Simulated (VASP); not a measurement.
Set up this calculation in VASP 6.6.1, as the native input.

* Task: single point
* Functional: PBEsol
* Potentials or basis: VASP PAW PBE potentials, release 64 (Ta_pv, N)
* Cutoff: 520 eV
* k mesh: 12 × 12 × 12
* Occupations: gaussian, width 0.1 eV
* Spin: no spin polarisation
* Dipole correction: no
* Further INCAR settings: ALGO = Normal; EDIFF = 1e-06; NBANDS = 33

The structure of TaN lies in POSCAR:

```
TaN
1.0
    5.1789208687      0.0000000000      0.0000000000
   -2.5894604343      4.4850770365      0.0000000000
    0.0000000000      0.0000000000      2.9249572512
Ta N
3 3
Direct
    0.3333333333      0.6666666667      0.5000000000
    0.6666666667      0.3333333333      0.5000000000
    0.0000000000      0.0000000000      0.0000000000
    0.3934575981      0.0000000000      0.0000000000
    0.6065424019      0.6065424019      0.0000000000
    0.0000000000      0.3934575981      0.0000000000
```

This cell differs from its parent crystal: strain along c alone, the other axes held: +1.0 %, then relaxed in part.

These files were run (other wordings do the same):

INCAR

```
PREC = Accurate ; ENCUT = 520
EDIFF = 1E-6 ; ISMEAR = 0
SIGMA = 0.1 ; LREAL = False
LASPH = True ; NELM = 100
ALGO = Normal ; ISIF = 2
LWAVE = False ; LCHARG = True
GGA = PS ; LELF = True
LVHAR = True ; NBANDS = 33
```

KPOINTS

```
regular mesh
0
Gamma
  12 12 12
```

Potentials or basis: VASP PAW PBE potentials, release 64 (Ta_pv, N).

Command:

```console
$ cat potpaw_PBE.64/Ta_pv/POTCAR potpaw_PBE.64/N/POTCAR > POTCAR
$ mpirun -np 1 vasp_std > vasp.out
```

It gave:

```yaml
Pressure: -2.6 GPa
Largest_force: 0.013 eV/Å
Band_gap_on_the_k_mesh: zero (bands 24 and 25 overlap by 3.15 eV)
```

Caveat: the cell differs from its parent crystal (strain along c alone, the other axes held: +1.0 %, then relaxed in part); the stress differs along the axes, from -6 to -1 GPa; the PAW data sets were made with another functional, which shifts forces and pressure a little; spin-orbit coupling is left out, which moves the levels of the heavy elements.

Wall time 2.6 min on 1 thread of AMD EPYC 9R45 96-Core Processor (Zen 5), on a shared host, peak memory 0.32 GiB.
